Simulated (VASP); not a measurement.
TaH4:

```
CELL_PARAMETERS angstrom
3.68857 0.00000 0.00000
0.00000 3.68857 0.00000
0.00000 0.00000 3.68857
ATOMIC_POSITIONS crystal
Ta 0.50000 0.50000 0.50000
H 0.00000 0.00000 0.00000
H 0.50000 0.00000 0.00000
H 0.00000 0.50000 0.00000
H 0.00000 0.00000 0.50000
```

The cell was generated, and may not be a known phase.

* Program: VASP 6.6.1
* Task: relaxation of cell and atoms
* Functional: PBE
* Potentials or basis: VASP PAW PBE potentials, release 64 (Ta_pv, H)
* Cutoff: 500 eV
* k mesh: 3 × 3 × 3
* Occupations: gaussian, width 0.15 eV
* Spin: no spin polarisation

At the start: pressure -29.7 GPa; volume 10.04 Å³/atom.

Problem. Where does the relaxation end?

Solution. Over 5 steps the energy falls by 578.0 meV/atom and the volume is 5.97 Å³/atom (-40.6 %); space group Pm-3m (No. 221, to 0.1 Å) before and after.

The path:
| step | energy change (eV) | largest force (eV/Å) | pressure (GPa) | volume (Å³) |
| --- | --- | --- | --- | --- |
| 1 | 0.0000 | 0.0000 | -29.74 | 50.19 |
| 2 | -2.1718 | 0.0000 | -23.69 | 37.83 |
| 3 | -2.8433 | 0.0000 | -8.07 | 31.57 |
| 4 | -2.8857 | 0.0000 | 2.74 | 29.30 |
| 5 | -2.8900 | 0.0000 | -0.14 | 29.83 |

Final structure:
```
CELL_PARAMETERS angstrom
3.10136 0.00000 0.00000
0.00000 3.10136 0.00000
0.00000 0.00000 3.10136
ATOMIC_POSITIONS crystal
Ta 0.50000 0.50000 0.50000
H 0.00000 0.00000 0.00000
H 0.50000 0.00000 0.00000
H 0.00000 0.50000 0.00000
H 0.00000 0.00000 0.50000
```

Caveat: the k points lie up to 0.68 Å⁻¹ apart in the final cell, too coarse for converged energies and pressures of a metal; the volume moved by over 15 % at a fixed basis, so the end points are rough; an odd number of electrons without spin polarisation forces a metal; a magnetic or distorted state may lie lower.

Time and hardware: the PBE cell relaxation behind this (5 atoms in its input) needed 27 s of wall time on one MPI rank of Intel Xeon 8481C. The command was `mpirun -np 1 vasp_std > vasp.out`. The host was shared, so the time is rough.
